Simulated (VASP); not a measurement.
Runs of VASP 6.6.1 on HgTe. The structure is that of space group I-4m2 (No. 119), or close to it. The cells are those of the table. 

| level | potentials or basis | spin | cell | k mesh | smearing | gap on the mesh (eV) | pressure (GPa) | largest force (eV/Å) |
| --- | --- | --- | --- | --- | --- | --- | --- | --- |
| PBEsol | VASP PAW PBE potentials, release 64 (Hg, Te) | off | a = 4.020 Å, angles 97.5, 97.5, 137.7°, 2 atoms | 10 × 10 × 10 | fermi-dirac 0.05 eV | none | 30.7 | - |
| PBEsol | VASP PAW PBE potentials, release 64 (Hg, Te) | off | a = 4.487 Å, angles 96.7, 96.7, 140.2°, 2 atoms | 10 × 10 × 10 | fermi-dirac 0.05 eV | none | (a) | - |
| PBE | VASP PAW PBE potentials, release 64 (Hg, Te) | non-collinear, zero start, SOC | a = 4.614 Å, angles 96.2, 96.2, 141.7°, 2 atoms | 7 × 7 × 7 | fermi-dirac 0.05 eV | - | (c) | - |
| PBEsol | VASP PAW PBE potentials, release 64 (Hg, Te) | off | a = 4.204 Å, angles 97.6, 97.6, 137.4°, 2 atoms | 10 × 10 × 10 | fermi-dirac 0.05 eV | none | 10.3 | - |
| PBEsol | VASP PAW PBE potentials, release 64 (Hg, Te) | off | a = 4.611 Å, angles 96.7, 96.7, 140.2°, 2 atoms | 10 × 10 × 10 | fermi-dirac 0.05 eV | none | -3.9 | - |
| PBEsol | VASP PAW PBE potentials, release 64 (Hg, Te) | off | a = 4.581 Å, angles 96.7, 96.7, 140.2°, 2 atoms | 10 × 10 × 10 | gaussian 0.1 eV | none | -3.2 | - |
| LDA | VASP PAW LDA potentials, release 64 (Hg, Te) | off | a = 4.671 Å, angles 96.7, 96.7, 140.2°, 2 atoms | 10 × 10 × 10 | fermi-dirac 0.05 eV | none | -6.3 | - |
| PBEsol | VASP PAW PBE potentials, release 64 (Hg, Te) | off | a = 4.279 Å, angles 97.6, 97.6, 137.3°, 2 atoms | 10 × 10 × 10 | fermi-dirac 0.05 eV | none | (b) | - |
| r2SCAN | VASP PAW PBE potentials, release 64 (Hg, Te) | off | a = 4.671 Å, angles 96.7, 96.7, 140.2°, 2 atoms | 10 × 10 × 10 | fermi-dirac 0.05 eV | none | -3.1 | - |
| PBEsol | VASP PAW PBE potentials, release 64 (Hg, Te) | off | a = 4.581 Å, angles 96.7, 96.7, 140.2°, 2 atoms | 10 × 10 × 10 | fermi-dirac 0.05 eV | none | -3.2 | - |
| PBE | VASP PAW PBE potentials, release 64 (Hg, Te) | off | a = 4.581 Å, angles 96.7, 96.7, 140.2°, 2 atoms | 7 × 7 × 5 | fermi-dirac 0.005 eV | none | -0.1 | 0.07 |
| PBE | VASP PAW PBE potentials, release 64 (Hg, Te) | off | a = 4.581 Å, angles 96.7, 96.7, 140.2°, 2 atoms | 7 × 7 × 5 | fermi-dirac 0.01 eV | none | -0.1 | 0.07 |

Alike in all rows: task single point; cutoff (eV) 520.

Problem. Estimate the missing entries.

Solution. (a) -0.5; (b) 5.2; (c) 0.2.

Caveats: spin-orbit coupling is left out, which moves the levels of the heavy elements (some runs); the PAW data sets were made with another functional, which shifts forces and pressure a little (some runs).

A k mesh can miss the band edges, and rows without SOC leave out spin-orbit coupling on Hg, Te.

A gap of «none» marks levels without a gap at the run's occupations.

Wall times with 2 atoms in the input: PBEsol single point (7 runs), 26 to 81 s each; LDA single point, 87 s; PBE single point (2 runs), 1.8 to 1.9 min each; PBE single point with spin-orbit coupling, 6.4 min; r2SCAN single point, 6.6 min. They ran on one MPI rank of various Intel Xeon processors. Launch command of the longest: `mpirun -np 1 vasp_std > vasp.out`. Each time covers all that its run computed. The hosts were shared with other jobs, which can slow a run.
